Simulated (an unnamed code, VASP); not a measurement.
# Two plane-wave programs on BaTe

```xyz
2
Lattice="0.0000 3.9142 3.9142 4.0707 0.0000 3.9142 4.0707 3.9142 0.0000" Properties=species:S:1:pos:R:3 pbc="T T T"
Ba    0.0000    0.0000    0.0000
Te    2.0354    1.9571    1.9571
```

Change from the starting cell: uniaxial_x strain +4.0%.

Alike in both runs: task single point; functional HSE06; k mesh 4 × 4 × 4; no spin polarisation.

|  | VASP | unnamed code |
| --- | --- | --- |
| version | VASP 6.6.1 | unnamed code |
| potentials or method | VASP PAW PBE potentials, release 64 (Ba_sv, Te) | plane waves, PAW |
| plane-wave cutoff (eV) | 400 | 420 |
| occupations | gaussian, width 0.01 eV | fixed |
| valence electrons in the cell | 16 | 26 |

|  | VASP | unnamed code | unnamed code less VASP |
| --- | --- | --- | --- |
| gap on the k mesh at the Fermi level (eV) | 3.19 | 3.21 | +0.023 |
| pressure (GPa) | -0.7 | -0.8 | -0.11 |
| traceless stress, the component that is largest in VASP (GPa) | -0.11 | -0.11 | -0.003 |

VASP's potentials hold 16 valence electrons a cell and the unnamed code's 26, so a difference there can come from the potentials and not from the codes. The unnamed code's warnings: stress exchange threshold loose, stress scf threshold loose.

Neither program's run includes spin-orbit coupling.

How long it took:

|  | VASP | unnamed code |
| --- | --- | --- |
| wall time | not given | 42 s |
| run on | 1 core | 4 threads |
| processor | Intel Xeon Platinum 8259CL (Skylake/Cascade Lake) | Arm Neoverse V1 |
| launch command | `mpirun -np 1 vasp_std > vasp.out` | `dft run input.yaml --threads 4 --pin off --max-ram 4608MiB --backend cpu --events-out ev --progress --plain --runs-dir out` |

Each run was timed once on a shared host, so it is rough. A time includes anything else that the run computed. The unnamed code was a development build. These times show the scale of the cost.
